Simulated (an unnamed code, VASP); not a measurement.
Two plane-wave programs on GaBiTe2Se

```
CELL_PARAMETERS angstrom
-3.05314 3.05314 5.49430
3.05314 -3.05314 5.49430
3.05314 3.05314 -5.49430
ATOMIC_POSITIONS crystal
Ga 0.75000 0.25000 0.50000
Bi 0.00000 0.00000 0.00000
Te 0.99763 0.49763 0.50000
Te 0.50237 0.00237 0.50000
Se 0.25000 0.75000 0.50000
```

Alike in both runs: functional PBE; k mesh 10 × 10 × 10; occupations gaussian, width 0.1 eV; no spin polarisation.

The unnamed code relaxed the structure, and its values are those at the end. VASP's run is a single point on that final structure, the one shown.

|  | VASP | unnamed code |
| --- | --- | --- |
| version | VASP 6.6.1 | unnamed code |
| potentials or method | VASP PAW PBE potentials, release 64 (Ga_d, Bi_d, Te, Se) | scalar-relativistic, plane waves, PAW |
| plane-wave cutoff (eV) | 520 | 420 |
| valence electrons in the cell | 46 | 76 |

```tsv
	VASP	unnamed code	unnamed code less VASP
gap on the k mesh at the Fermi level (eV)	none	none	-
pressure (GPa)	0.0	0.0	+0.01
rms of the force components (eV/Å)	0.004	0.000	-0.0040
```

A gap of «none» marks a metal or a gap that the smearing closes. VASP's potentials hold 46 valence electrons a cell and the unnamed code's 76, so a difference there can come from the potentials and not from the codes.

Neither program's run includes spin-orbit coupling.

Time and hardware:

|  | unnamed code | VASP |
| --- | --- | --- |
| wall time | 12 min | not given |
| run on | 1 thread | 1 core |
| processor | Intel Xeon at 2.5 GHz (Skylake/Cascade Lake) | Intel Xeon 6975P-C (Granite Rapids) |
| launch command | `dft run input.yaml --threads 1 --pin off --max-ram 2560MiB --backend cpu --events-out ev --progress --plain --runs-dir out` | `mpirun -np 1 vasp_std > vasp.out` |

Each run was timed once on a host shared with other jobs, which can slow it. The unnamed code's time covers its whole relaxation, of 4 steps. The unnamed code was a development build.
